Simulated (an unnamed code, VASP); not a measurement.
This is a calculation of ZrS for VASP 6.6.1.

Contents of INCAR:

```
PREC = Accurate ; ENCUT = 520
EDIFF = 1E-7 ; ISMEAR = -1
SIGMA = 0.05 ; LREAL = False
LASPH = True ; NELM = 100
ALGO = Normal ; ISIF = 2
LWAVE = False ; LCHARG = False
GGA = PS ; NBANDS = 16
```

File KPOINTS:

```
Automatic mesh
0
Gamma
  9 9 9
```

The input POSCAR:

```
ZrS
1.0
    0.0000000000      2.6764836589      2.6764836589
    2.6764836589      0.0000000000      2.6764836589
    2.6764836589      2.6764836589      0.0000000000
Zr S
1 1
Direct
    0.0000000000      0.0000000000      0.0000000000
    0.5000000000      0.5000000000      0.5000000000
```

Potentials or basis: VASP PAW PBE potentials, release 64 (Zr_sv, S).

Command:

```console
$ cat potpaw_PBE.64/Zr_sv/POTCAR potpaw_PBE.64/S/POTCAR > POTCAR
$ mpirun -np 1 vasp_std > vasp.out
```

Q: Translate it to the unnamed code. Potentials there: all-electron LAPW, scalar-relativistic.

A: As run (the cutoff follows the program's own potentials):

File input.yaml:

```yaml
crystal:
  lattice:
    - [0.0, 2.6764836589, 2.6764836589]
    - [2.6764836589, 0.0, 2.6764836589]
    - [2.6764836589, 2.6764836589, 0.0]
  atoms:
    - { symbol: Zr, position: [0.0, 0.0, 0.0] }
    - { symbol: S, position: [0.5, 0.5, 0.5] }
kpoints:
  mp_grid: { grid: [9, 9, 9] }
scf:
  occupations: { method: fermi_dirac, width: 0.05 }
hamiltonian:
  xc: pbesol
  pseudopotentials: { kind: all_electron, lapw: { basis_error: 0.0005 } }
output:
  forces: true
  stress: true
  eigenvalues: true
```

Potentials or basis: all-electron LAPW, scalar-relativistic.

Launch:

```bash
$ dft run input.yaml --threads 1 --pin off --max-ram 3072MiB --backend cpu --events-out ev --progress --plain --runs-dir out
```

Both were run:

|  | VASP | unnamed code | unnamed code less VASP |
| --- | --- | --- | --- |
| gap on the k mesh at the Fermi level (eV) | none | none | - |
| pressure (GPa) | -12.3 | -12.4 | -0.13 |

VASP's potentials were made for PBE, not for PBEsol. A gap of «none» marks a metal or a gap that the smearing closes. The unnamed code ran all-electron here, and VASP with PAW potentials.

Cost of the runs:

|  | VASP | unnamed code |
| --- | --- | --- |
| wall time | not given | 8.3 s |
| run on | 1 core | 1 thread |
| processor | Intel Xeon 8259CL | Intel Xeon Platinum 8375C (Ice Lake) |
| launch command | `mpirun -np 1 vasp_std > vasp.out` | `dft run input.yaml --threads 1 --pin off --max-ram 3072MiB --backend cpu --events-out ev --progress --plain --runs-dir out` |

Each time is that of a single run on a shared host, so it is rough. A run may also have computed things that aren't shown. The unnamed code was a development build. These times show the scale of the cost.
